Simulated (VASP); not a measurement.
# BRu4 (Pm-3m) in VASP: single point with PBE

Aim: the single point of BRu4 with PBE.

Program: VASP 6.6.1. These are calculated values, not measurements. Logs are shortened: lines on timing, memory, paths and dates and some standing lists are left out, and cuts for length are marked.

### Step 1. The cell of the first run

The structure is cubic, space group Pm-3m (No. 221). Conventional cell: a = 4.025 Å, b = 4.025 Å, c = 4.025 Å, α = 90.00°, β = 90.00°, γ = 90.00°. Within 2.7 Å of B (site symmetry m-3m) lie 6 Ru at 2.01 Å. Ru (site symmetry 4/mmm) has 2 B at 2.01 Å within 2.7 Å. Within 3.7 Å of Ru (site symmetry m-3m) lie 12 Ru at 2.85 Å and 8 B at 3.49 Å.

The cell was generated, and may not be a known phase.

### Step 2. Single point, PBE, collinear spin, ferromagnetic start

Input file INCAR:

```
ALGO = Normal
EDIFF = 1E-6
ENCUT = 500
GGA = PE
GGA_COMPAT = False
ISIF = 2
ISMEAR = 0
ISPIN = 2
LASPH = True
LCHARG = False
LMAXMIX = 4
LORBIT = 11
LREAL = False
LWAVE = False
MAGMOM = 0 1 1 1 1
NBANDS = 42
NELM = 200
PREC = Accurate
SIGMA = 0.1
```

Input file KPOINTS:

```
k-points
0
Gamma
  4 4 4
```

Input file POSCAR:

```
BRu4
1.0
    4.0250125695      0.0000000000      0.0000000000
    0.0000000000      4.0250125695      0.0000000000
    0.0000000000      0.0000000000      4.0250125695
B Ru
1 4
Direct
    0.0000000000      0.0000000000      0.0000000000
    0.5000000000      0.0000000000      0.0000000000
    0.0000000000      0.5000000000      0.0000000000
    0.0000000000      0.0000000000      0.5000000000
    0.5000000000      0.5000000000      0.5000000000
```

Potentials or basis: VASP PAW PBE potentials, release 64 (B, Ru_pv).

Run with:

```
> cat potpaw_PBE.64/B/POTCAR potpaw_PBE.64/Ru_pv/POTCAR > POTCAR
> mpirun -np 1 vasp_std > vasp.out
```

OUTCAR:

```text
EDIFF = 1E-6
   ENCUT = 500
   GGA = PE
   ISIF = 2
   ISMEAR = 0
   ISPIN = 2
   LASPH = True
   LORBIT = 11
   LREAL = False
   NELM = 200
   PREC = Accurate

 ion  position               nearest neighbor table
   1  0.000  0.000  0.000-   2 2.01   3 2.01   4 2.01   4 2.01   3 2.01   2 2.01
   2  0.500  0.000  0.000-   1 2.01   1 2.01   4 2.85   5 2.85   4 2.85   5 2.85   3 2.85   5 2.85
                             5 2.85   3 2.85   3 2.85   4 2.85   4 2.85   3 2.85
   3  0.000  0.500  0.000-   1 2.01   1 2.01   4 2.85   5 2.85   4 2.85   5 2.85   2 2.85   2 2.85
                             4 2.85   4 2.85   2 2.85   5 2.85   5 2.85   2 2.85
   4  0.000  0.000  0.500-   1 2.01   1 2.01   3 2.85   5 2.85   2 2.85   2 2.85   3 2.85   3 2.85
                             5 2.85   3 2.85   2 2.85   5 2.85   2 2.85   5 2.85
   5  0.500  0.500  0.500-   2 2.85   3 2.85   4 2.85   2 2.85   3 2.85   2 2.85   4 2.85   2 2.85
                             3 2.85   4 2.85   3 2.85   4 2.85

  LATTYP: Found a simple cubic cell.
 ALAT       =     4.0250125695

  Lattice vectors:

 A1 = (   4.0250125695,   0.0000000000,   0.0000000000)
 A2 = (   0.0000000000,   4.0250125695,   0.0000000000)
 A3 = (   0.0000000000,   0.0000000000,   4.0250125695)

Analysis of symmetry for initial positions (statically):
=====================================================================
 Subroutine PRICEL returns:
 Original cell was already a primitive cell.

 Routine SETGRP: Setting up the symmetry group for a
 simple cubic supercell.

 Subroutine GETGRP returns: Found 48 space group operations
 (whereof 48 operations were pure point group operations)
 out of a pool of 48 trial point group operations.

The static configuration has the point symmetry O_h .

Analysis of symmetry for dynamics (positions and initial velocities):
=====================================================================
 Subroutine PRICEL returns:
 Original cell was already a primitive cell.

 Routine SETGRP: Setting up the symmetry group for a
 simple cubic supercell.

 Subroutine GETGRP returns: Found 48 space group operations
 (whereof 48 operations were pure point group operations)
 out of a pool of 48 trial point group operations.

The dynamic configuration has the point symmetry O_h .

Analysis of structural, dynamic, and magnetic symmetry:
=====================================================================
 Subroutine PRICEL returns:
 Original cell was already a primitive cell.

 Routine SETGRP: Setting up the symmetry group for a
 simple cubic supercell.

 Subroutine GETGRP returns: Found 48 space group operations
 (whereof 48 operations were pure point group operations)
 out of a pool of 48 trial point group operations.

The overall configuration has the point symmetry O_h .

 Subroutine INISYM returns: Found 48 space group operations
 (whereof 48 operations are pure point group operations),
 and found     1 'primitive' translations

----------------------------------------------------------------------------------------

                                     Primitive cell

  volume of cell :      65.2081

  direct lattice vectors                    reciprocal lattice vectors
     4.025012570  0.000000000  0.000000000     0.248446429  0.000000000  0.000000000
     0.000000000  4.025012570  0.000000000     0.000000000  0.248446429  0.000000000
     0.000000000  0.000000000  4.025012570     0.000000000  0.000000000  0.248446429

  length of vectors
     4.025012570  4.025012570  4.025012570     0.248446429  0.248446429  0.248446429

  position of ions in fractional coordinates (direct lattice)
     0.000000000  0.000000000  0.000000000
     0.500000000  0.000000000  0.000000000
     0.000000000  0.500000000  0.000000000
     0.000000000  0.000000000  0.500000000
     0.500000000  0.500000000  0.500000000

  ion indices of the primitive-cell ions
   primitive index   ion index
                 1           1
                 2           2
                 3           3
                 4           4
                 5           5

----------------------------------------------------------------------------------------

 KPOINTS: k-points

Automatic generation of k-mesh.
 Grid dimensions read from file:
 generate k-points for:    4    4    4

 Generating k-lattice:

  Cartesian coordinates                     Fractional coordinates (reciprocal lattice)
     0.062111607  0.000000000  0.000000000     0.250000000  0.000000000  0.000000000
     0.000000000  0.062111607  0.000000000     0.000000000  0.250000000  0.000000000
     0.000000000  0.000000000  0.062111607     0.000000000  0.000000000  0.250000000

  Length of vectors
     0.062111607  0.062111607  0.062111607

  Shift w.r.t. Gamma in fractional coordinates (k-lattice)
     0.000000000  0.000000000  0.000000000

 Subroutine IBZKPT returns following result:
 ===========================================

 Found     10 irreducible k-points:

 Following reciprocal coordinates:
            Coordinates               Weight
  0.000000  0.000000  0.000000      1.000000
  0.250000  0.000000  0.000000      6.000000
  0.500000  0.000000  0.000000      3.000000
  0.250000  0.250000  0.000000     12.000000
  0.500000  0.250000  0.000000     12.000000
  0.500000  0.500000  0.000000      3.000000
  0.250000  0.250000  0.250000      8.000000
  0.500000  0.250000  0.250000     12.000000
  0.500000  0.500000  0.250000      6.000000
  0.500000  0.500000  0.500000      1.000000
   k-points           NKPTS =     10   k-points in BZ     NKDIM =     10   number of bands    NBANDS=     42
   number of dos      NEDOS =    301   number of ions     NIONS =      5
   total plane-waves  NPLWV =  27000
   dimension x,y,z NGX =    30 NGY =   30 NGZ =   30
   dimension x,y,z NGXF=    60 NGYF=   60 NGZF=   60
   ions per type =               1   4
   NGX,Y,Z   is equivalent  to a cutoff of  12.39, 12.39, 12.39 a.u.
   NGXF,Y,Z  is equivalent  to a cutoff of  24.78, 24.78, 24.78 a.u.
 SYSTEM =  unknown system
   PREC   = accura    normal or accurate (medium, high low for compatibility)
   ISTART =      0    job   : 0-new  1-cont  2-samecut
   ICHARG =      2    charge: 1-file 2-atom 10-const
   ISPIN  =      2    spin polarized calculation?
   LNONCOLLINEAR =      F non collinear calculations
   LSORBIT =      F    spin-orbit coupling
   LASPH  =      T    aspherical Exc in radial PAW
   ENCUT  =  500.0 eV  36.75 Ry    6.06 a.u.   7.34  7.34  7.34*2*pi/ulx,y,z
   NELM   =    200;   NELMIN=  2; NELMDL= -5     # of ELM steps
   EDIFF  = 0.1E-05   stopping-criterion for ELM
   LREAL  =      F    real-space projection
   EDIFFG = 0.1E-04   stopping-criterion for IOM
   NSW    =      0    number of steps for IOM
   IBRION =     -1    ionic relax: 0-MD 1-quasi-New 2-CG
   NFREE  =      0    steps in history (QN), initial steepest desc. (CG)
   ISIF   =      2    stress and relaxation
   ISYM   =      2    0-nonsym 1-usesym 2-fastsym
   POTIM  = 0.5000    time-step for ionic-motion
   TEBEG  =    0.0;   TEEND  =   0.0 temperature during run
   PSTRESS=    0.0 pullay stress
   NELECT =      59.0000    total number of electrons
   NUPDOWN=      -1.0000    fix difference up-down
   EMIN   =  10.00;   EMAX   =-10.00  energy-range for DOS
   EFERMI =   0.00;   METHOD = LEGACY
   ISMEAR =     0;   SIGMA  =   0.10  broadening in eV -4-tet -1-fermi 0-gaus
   EFERMI_NEDOS =   21; number of points for ismear=-14 and -15
   IALGO  =     38    algorithm
   IMIX   =      4    mixing-type and parameters
     AMIX     =   0.40;   BMIX     =  1.00
     AMIX_MAG =   1.60;   BMIX_MAG =  1.00
  volume/ion in A,a.u.               =      13.04        88.01
  Fermi-wavevector in a.u.,A,eV,Ry     =   1.583403  2.992199 34.112072  2.507167
  Thomas-Fermi vector in A             =   2.683179
   LORBIT       =     11    0 simple, 1 ext, 2 COOP (PROOUT), +10 PAW based schemes
   GGA     = PE    functional components
   LHFCALC =     F    Hartree Fock is set to
   AEXX    =    0.0000 exact exchange contribution
   IVDW    =     0    specifies the selected vdW correction
   LEPSILON=     F    determine dielectric tensor
   LRPA    =     F    only Hartree local field effects (RPA)
 spin polarized calculation
 Gauss-broadening in eV      SIGMA  =   0.10
  energy-cutoff  :      500.00
  volume of cell :       65.21
 maximum number of plane-waves:      1671
 NGX is ok and might be reduce to    30

 number of electron      59.0000040 magnetization       0.0012674

 Free energy of the ion-electron system (eV)
  ---------------------------------------------------
  ext. energy  EPLUGINS =         0.00000000
  ---------------------------------------------------
  free energy    TOTEN  =       -42.16485580 eV

  energy without entropy =      -42.11763268  energy(sigma->0) =      -42.14124424

 E-fermi :  11.1850     XC(G=0): -13.4442

 val. band max:       11.1365611879   @ k =   0.5000   0.2500   0.2500
 cond. band min:      11.2000934604   @ k =   0.5000   0.2500   0.2500
 fundamental gap:      0.0635322725
 Fermi energy:        11.1850353350

 spin component 1

 k-point     1 :       0.0000    0.0000    0.0000
  band No.  band energies     occupation
      1     -32.3388      1.00000
      2     -32.3388      1.00000
      3     -32.3388      1.00000
      4     -31.8569      1.00000
      5     -31.8569      1.00000
      6     -31.8569      1.00000
[... 33 lines left out ...]
     40      20.3489      0.00000
     41      21.3761      0.00000

 k-point     2 :       0.2500    0.0000    0.0000
  band No.  band energies     occupation
      1     -32.3104      1.00000
      2     -32.3104      1.00000
      3     -32.2886      1.00000
      4     -31.8676      1.00000
      5     -31.8676      1.00000
      6     -31.8633      1.00000
[... 341 lines left out ...]
     40      19.9711      0.00000
     41      21.5951      0.00000

 k-point    10 :       0.5000    0.5000    0.5000
  band No.  band energies     occupation
      1     -32.6180      1.00000
      2     -32.1106      1.00000
      3     -32.1106      1.00000
      4     -32.1106      1.00000
      5     -32.0234      1.00000
      6     -32.0234      1.00000
[... 33 lines left out ...]
     40      18.8346      0.00000
     41      21.6002      0.00000
 Fermi energy:        11.1850353350

 spin component 2

 k-point     1 :       0.0000    0.0000    0.0000
  band No.  band energies     occupation
      1     -32.3386      1.00000
      2     -32.3386      1.00000
      3     -32.3386      1.00000
      4     -31.8567      1.00000
      5     -31.8567      1.00000
      6     -31.8567      1.00000
[... 33 lines left out ...]
     40      20.3490      0.00000
     41      21.3764      0.00000

 k-point     2 :       0.2500    0.0000    0.0000
  band No.  band energies     occupation
      1     -32.3102      1.00000
      2     -32.3102      1.00000
      3     -32.2884      1.00000
      4     -31.8674      1.00000
      5     -31.8674      1.00000
      6     -31.8631      1.00000
[... 341 lines left out ...]
     40      19.9713      0.00000
     41      21.5953      0.00000

 k-point    10 :       0.5000    0.5000    0.5000
  band No.  band energies     occupation
      1     -32.6178      1.00000
      2     -32.1104      1.00000
      3     -32.1104      1.00000
      4     -32.1104      1.00000
      5     -32.0232      1.00000
      6     -32.0232      1.00000
[... 33 lines left out ...]
     40      18.8347      0.00000
     41      21.6005      0.00000
 [bands above 41 left out]

------------------------ aborting loop because EDIFF is reached ----------------------------------------

  FORCE on cell =-STRESS in cart. coord.  units (eV):
  Direction    XX          YY          ZZ          XY          YZ          ZX
  --------------------------------------------------------------------------------------
  -------------------------------------------------------------------------------------
  Total        0.0155885      0.0155885      0.0155885      0.0000000      0.0000000     -0.0000000
  in kB        0.3830138      0.3830138      0.3830138      0.0000000      0.0000000     -0.0000000
  external PRESSURE =       0.3830138 kB  Pullay stress =       0.0000000 kB

 VOLUME and BASIS-vectors are now :
 -----------------------------------------------------------------------------
  energy-cutoff  :      500.00
  volume of cell :       65.21
      direct lattice vectors                 reciprocal lattice vectors
     4.025012570  0.000000000  0.000000000     0.248446429  0.000000000  0.000000000
     0.000000000  4.025012570  0.000000000     0.000000000  0.248446429  0.000000000
     0.000000000  0.000000000  4.025012570     0.000000000  0.000000000  0.248446429

 POSITION                                       TOTAL-FORCE (eV/Angst)
 -----------------------------------------------------------------------------------
      0.00000      0.00000      0.00000         0.000000      0.000000      0.000000
      2.01251      0.00000      0.00000         0.000000      0.000000      0.000000
      0.00000      2.01251      0.00000         0.000000      0.000000      0.000000
      0.00000      0.00000      2.01251         0.000000      0.000000      0.000000
      2.01251      2.01251      2.01251         0.000000      0.000000      0.000000
 -----------------------------------------------------------------------------------
    total drift:                                0.000000     -0.000000      0.000000

  FREE ENERGIE OF THE ION-ELECTRON SYSTEM (eV)
  ---------------------------------------------------
  free  energy   TOTEN  =       -42.1648557973 eV

  energy  without entropy=      -42.1176326813  energy(sigma->0) =      -42.14124424

 total charge

# of ion       s       p       d       tot
------------------------------------------
    1        0.813   1.334   0.000   2.147
    2        0.369   6.315   6.004  12.688
    3        0.369   6.315   6.004  12.688
    4        0.369   6.315   6.004  12.688
    5        0.330   6.196   5.856  12.383
--------------------------------------------------
tot          2.249  26.476  23.868  52.594

 magnetization (x)

# of ion       s       p       d       tot
------------------------------------------
    1        0.000  -0.000   0.000  -0.000
    2        0.000   0.000   0.000   0.000
    3        0.000   0.000   0.000   0.000
    4        0.000   0.000   0.000   0.000
    5       -0.000   0.000   0.001   0.001
--------------------------------------------------
tot          0.000   0.000   0.001   0.001
```

Run time: 75 s. Hardware: 1 thread of Intel Xeon (Emerald Rapids), shared host; peak memory 0.2 GiB.

Results:

| Property | Result |
| --- | --- |
| Free energy | -42.1649 eV |
| Pressure | 0.0 GPa |
| Net moment | 0.00 μB per cell |
| Valence electrons inside the program's atomic spheres | B 2.15; Ru 12.69, 12.38 (each value once) |

Caveat: the k points lie up to 0.39 Å⁻¹ apart.
